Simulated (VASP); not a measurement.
A run of VASP 6.6.1:

Contents of INCAR:

```
SYSTEM = Be3ZnSe
ALGO = Normal
EDIFF = 1E-6
ENCUT = 600
GGA = PE
GGA_COMPAT = .False.
ISIF = 2
ISMEAR = 0
LASPH = .True.
LCHARG = .False.
LREAL = .False.
LWAVE = .False.
NBANDS = 20
NELM = 120
PREC = Accurate
SIGMA = 0.2
```

Contents of KPOINTS:

```
k-points
0
Gamma
  4 4 4
  0 0 0
```

The input POSCAR:

```
Be3ZnSe
1.0
    2.2987153060      1.3271639007      4.2904523270
   -2.2987153060      1.3271639007      4.2904523270
    0.0000000000     -2.6543278014      4.2904523270
Be Zn Se
3 1 1
Direct
    0.5000000000      0.5000000000      0.0000000000
    0.0000000000      0.5000000000      0.5000000000
    0.5000000000      0.0000000000      0.5000000000
    0.5000000000      0.5000000000      0.5000000000
    0.0000000000      0.0000000000      0.0000000000
```

Potentials or basis: VASP PAW PBE potentials, release 64 (Be, Zn, Se).

The run is started by

```console
$ cat potpaw_PBE.64/Be/POTCAR potpaw_PBE.64/Zn/POTCAR potpaw_PBE.64/Se/POTCAR > POTCAR
$ mpirun -np 1 vasp_std > vasp.out
```

Hardware: 1 thread of Intel(R) Xeon(R) Processor (Emerald Rapids), with other jobs on the host.

**Question.** Estimate the wall time of this run.

**Answer.** Run time: 35 s on 1 thread of Intel(R) Xeon(R) Processor (Emerald Rapids), with other jobs on the host, peak memory 0.25 GiB. Counts: scf iterations 13, k points 13.
